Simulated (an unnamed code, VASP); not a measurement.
## One calculation of Be2Cd2O, two programs

```
Be Cd O
1.0
    -2.37543    2.37543    4.81303
     2.37543   -2.37543    4.81303
     2.37543    2.37543   -4.81303
Be Cd O
2 2 1
Direct
  0.15029 0.15029 0.00000
  0.84971 0.84971 0.00000
  0.75000 0.25000 0.50000
  0.25000 0.75000 0.50000
  0.00000 0.00000 0.00000
```

Change from the starting cell: species swapped into the BaCd2Ge2 type (I4/mmm, No. 139).

Alike in both runs: functional PBE; k mesh 12 × 12 × 12; occupations gaussian, width 0.1 eV; no spin polarisation.

The unnamed code relaxed the structure, and its values are those at the end. VASP's run is a single point on that final structure, the one shown.

|  | VASP | unnamed code |
| --- | --- | --- |
| version | VASP 6.6.1 | unnamed code |
| potentials or method | VASP PAW PBE potentials, release 64 (Be, Cd, O) | scalar-relativistic, plane waves, PAW |
| plane-wave cutoff (eV) | 520 | 420 |
| valence electrons in the cell | 34 | 50 |

VASP gave:

* gap on the k mesh at the Fermi level (eV): none
* pressure (GPa): 0.0
* rms of the force components (eV/Å): 0.010

Q: What did the unnamed code give for the same quantities?

A: gap on the k mesh at the Fermi level (eV): none; pressure (GPa): 0.0; rms of the force components (eV/Å): 0.001.

A gap of «none» marks a metal or a gap that the smearing closes. The functional is the same, so the differences come from potentials, cutoffs and numerics. VASP's potentials hold 34 valence electrons a cell and the unnamed code's 50, so a difference there can come from the potentials and not from the codes.

Run times:

- unnamed code: 129 s of wall time on 1 thread of an AMD EPYC 7R43 (Zen 3), started by `dft run input.yaml --threads 1 --pin off --max-ram 2560MiB --backend cpu --events-out ev --progress --plain --runs-dir out`.

Each time is that of a single run on a host shared with other jobs, which can slow it. The unnamed code's time covers its whole relaxation, of 5 steps. The unnamed code was a development build.
